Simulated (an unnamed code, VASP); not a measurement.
## Sr2MgTe3: VASP beside the unnamed code

INCAR

```
  PREC = Accurate
  ENCUT = 520
  EDIFF = 1E-7
  ISMEAR = 0
  SIGMA = 0.01
  LREAL = False
  LASPH = True
  NELM = 80
  ALGO = Normal
  ISIF = 2
  LWAVE = False
  LCHARG = False
  GGA = PE
  NBANDS = 29
```

KPOINTS

```
Automatic mesh
0
Gamma
  6 6 6
```

File POSCAR:

```
Sr2MgTe3
1.0
   -2.3181415333      2.3181415333      9.6383596321
    2.3181415333     -2.3181415333      9.6383596321
    2.3181415333      2.3181415333     -9.6383596321
Mg Te Sr
1 3 2
Direct
    0.0000000000      0.0000000000      0.0000000000
    0.8428639290      0.8428639290      0.0000000000
    0.1571360710      0.1571360710      0.0000000000
    0.5000000000      0.5000000000      0.0000000000
    0.3337821982      0.3337821982      0.0000000000
    0.6662178018      0.6662178018      0.0000000000
```

Input for the unnamed code:

```yaml
crystal:
  lattice:
    - [-2.3181415333, 2.3181415333, 9.6383596321]
    - [2.3181415333, -2.3181415333, 9.6383596321]
    - [2.3181415333, 2.3181415333, -9.6383596321]
  atoms:
    - { symbol: Mg, position: [0.0, 0.0, 0.0] }
    - { symbol: Te, position: [0.842863929, 0.842863929, 0.0] }
    - { symbol: Sr, position: [0.3337821982, 0.3337821982, 0.0] }
    - { symbol: Te, position: [0.157136071, 0.157136071, 0.0] }
    - { symbol: Sr, position: [0.6662178018, 0.6662178018, 0.0] }
    - { symbol: Te, position: [0.5, 0.5, 0.0] }
kpoints:
  mp_grid: { grid: [6, 6, 6] }
hamiltonian:
  xc: pbe
scf:
  occupations: { method: fixed }
  n_extra_bands: 5
output:
  forces: true
  stress: true
  eigenvalues: true
```

Alike in both runs: task single point; functional PBE; k mesh 6 × 6 × 6; no spin polarisation.

|  | VASP | unnamed code |
| --- | --- | --- |
| version | VASP 6.6.1 | unnamed code |
| potentials or method | VASP PAW PBE potentials, release 64 (Mg, Te, Sr_sv) | plane waves, PAW |
| plane-wave cutoff (eV) | 520 | 420 |
| occupations | gaussian, width 0.01 eV | fixed |
| valence electrons in the cell | 40 | 78 |

|  | VASP | unnamed code | unnamed code less VASP |
| --- | --- | --- | --- |
| gap on the k mesh at the Fermi level (eV) | 1.39 | 1.41 | +0.021 |
| pressure (GPa) | 0.1 | 0.0 | -0.07 |
| rms of the force components (eV/Å) | 0.004 | 0.000 | -0.0038 |

VASP's potentials hold 40 valence electrons a cell and the unnamed code's 78, so a difference there can come from the potentials and not from the codes.

Neither program's run includes spin-orbit coupling.

Time and hardware:

|  | VASP | unnamed code |
| --- | --- | --- |
| wall time | not given | 7.4 s |
| run on | 1 core | 2 threads |
| processor | Intel Xeon Platinum 8259CL (Skylake/Cascade Lake) | Arm Neoverse V1 |
| launch command | `mpirun -np 1 vasp_std > vasp.out` | `dft run input.yaml --threads 2 --pin off --max-ram 3686MiB --backend cpu --events-out ev --progress --plain --runs-dir out` |

Each run was timed once on a host shared with other jobs, which can slow it. A time includes anything else that the run computed. The unnamed code was a development build.
